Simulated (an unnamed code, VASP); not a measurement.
**TaWC2 in VASP and in the unnamed code**

File INCAR:

```
SYSTEM = TaWC2
PREC     = Accurate       ! precision mode
ENCUT    = 700            ! plane-wave cutoff, eV
EDIFF    = 1E-6           ! SCF threshold, eV
ISMEAR   = -1             ! smearing method
SIGMA    = 0.05           ! smearing width, eV
LREAL    = .FALSE.        ! projectors in reciprocal space
LASPH    = .TRUE.         ! aspherical terms in the spheres
NELM     = 120            ! most SCF steps
ALGO     = Normal         ! electronic algorithm
ISIF     = 2              ! what is computed and relaxed
LWAVE    = .FALSE.        ! write WAVECAR
LCHARG   = .TRUE.         ! write CHGCAR
GGA      = PE             ! functional
LELF     = .TRUE.         ! ELF
LVHAR    = .TRUE.       
NBANDS   = 26             ! bands
GGA_COMPAT= .FALSE.
```

KPOINTS

```
Automatic mesh
0
G
  10 10 10
  0 0 0
```

The input POSCAR:

```
TaWC2
1.0
    1.6026836620      0.9253098436      5.2016768326
   -1.6026836620      0.9253098436      5.2016768326
    0.0000000000     -1.8506196874      5.2016768326
W Ta C
1 1 2
Direct
    0.0000000000      0.0000000000      0.0000000000
    0.5000000000      0.5000000000      0.5000000000
    0.2509330000      0.2509330000      0.2509330000
    0.7490670000      0.7490670000      0.7490670000
```

File input.yaml:

```yaml
crystal:
  lattice:
    - [1.602683662, 0.9253098436, 5.2016768326]
    - [-1.602683662, 0.9253098436, 5.2016768326]
    - [0.0, -1.8506196874, 5.2016768326]
  atoms:
    - { symbol: W, position: [0.0, 0.0, 0.0] }
    - { symbol: Ta, position: [0.5, 0.5, 0.5] }
    - { symbol: C, position: [0.250933, 0.250933, 0.250933] }
    - { symbol: C, position: [0.749067, 0.749067, 0.749067] }
hamiltonian:
  xc: pbe
  pseudopotentials: { kind: paw }
kpoints:
  mp_grid: { grid: [10, 10, 10] }
scf:
  occupations: { method: fermi_dirac, width: 0.05 }
output:
  forces: true
  stress: true
  eigenvalues: true
  write_density: true
  write_potential: true
  elf: true
  volumetric_format: npy
```

Alike in both runs: task single point; functional PBE; k mesh 10 × 10 × 10; occupations fermi-dirac, width 0.05 eV; no spin polarisation.

|  | VASP | unnamed code |
| --- | --- | --- |
| version | VASP 6.6.1 | unnamed code |
| potentials or method | VASP PAW PBE potentials, release 64 (W_sv, Ta_sv_GW, C) | unnamed-code PAW |
| plane-wave cutoff (eV) | 700 | 420 |
| valence electrons in the cell | 35 | 35 |

|  | VASP | unnamed code | unnamed code less VASP |
| --- | --- | --- | --- |
| gap on the k mesh at the Fermi level (eV) | none | none | - |
| pressure (GPa) | -19.5 | -19.7 | -0.18 |
| traceless stress, the component that is largest in VASP (GPa) | 0.06 | 0.06 | 0.000 |
| rms of the force components (eV/Å) | 0.010 | 0.016 | +0.0063 |

Atom by atom the forces differ by 0.006 eV/Å (rms over components). A gap of «none» marks a metal or a gap that the smearing closes.

Neither program's run includes spin-orbit coupling.

Run times:

- unnamed code: 8 s of wall time on 2 threads of an Intel Xeon at 2.5 GHz (Skylake/Cascade Lake), started by `dft run input.yaml --threads 2 --pin off --max-ram 5120MiB --backend cpu --events-out ev --progress --plain --runs-dir out`.

Each time is that of a single run on a host shared with other jobs, which can slow it. A run may also have computed things that aren't shown. The unnamed code was a development build.
